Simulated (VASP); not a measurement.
Input of a VASP 6.6.1 run:

The input INCAR:

```
PREC = Accurate
ENCUT = 500
EDIFF = 1E-6
ISMEAR = 0
SIGMA = 0.1
LREAL = False
LASPH = True
NELM = 120
ALGO = Normal
ISIF = 2
LWAVE = False
LCHARG = True
GGA = PE
LELF = True
LVHAR = True
NBANDS = 24
GGA_COMPAT = False
```

KPOINTS

```
regular mesh
0
Gamma
  10 10 10
```

Contents of POSCAR:

```
B7I
1.0
    0.0000000000      3.3750214828      3.3750214828
    3.3750214828      0.0000000000      3.3750214828
    3.3750214828      3.3750214828      0.0000000000
B I
7 1
Direct
    0.0000000000      0.0000000000      0.0000000000
    0.0000000000      0.5000000000      0.0000000000
    0.5000000000      0.0000000000      0.0000000000
    0.0000000000      0.5000000000      0.5000000000
    0.5000000000      0.0000000000      0.5000000000
    0.0000000000      0.0000000000      0.5000000000
    0.5000000000      0.5000000000      0.0000000000
    0.5000000000      0.5000000000      0.5000000000
```

Potentials or basis: VASP PAW PBE potentials, release 64 (B, I).

Command:

```bash
$ cat potpaw_PBE.64/B/POTCAR potpaw_PBE.64/I/POTCAR > POTCAR
$ mpirun -np 1 vasp_std > vasp.out
```

Estimate the band gap on the k mesh.

zero (bands 14 and 15 overlap by 3.14 eV).

Predict the pressure.

-0.1 GPa.

Caveat: spin-orbit coupling is left out, which moves the levels of the heavy elements.

Cost: the PBE single point behind this (8 atoms in its input) needed 1.9 min of wall time on one MPI rank of Intel Xeon 8481C. The host was shared with other jobs.
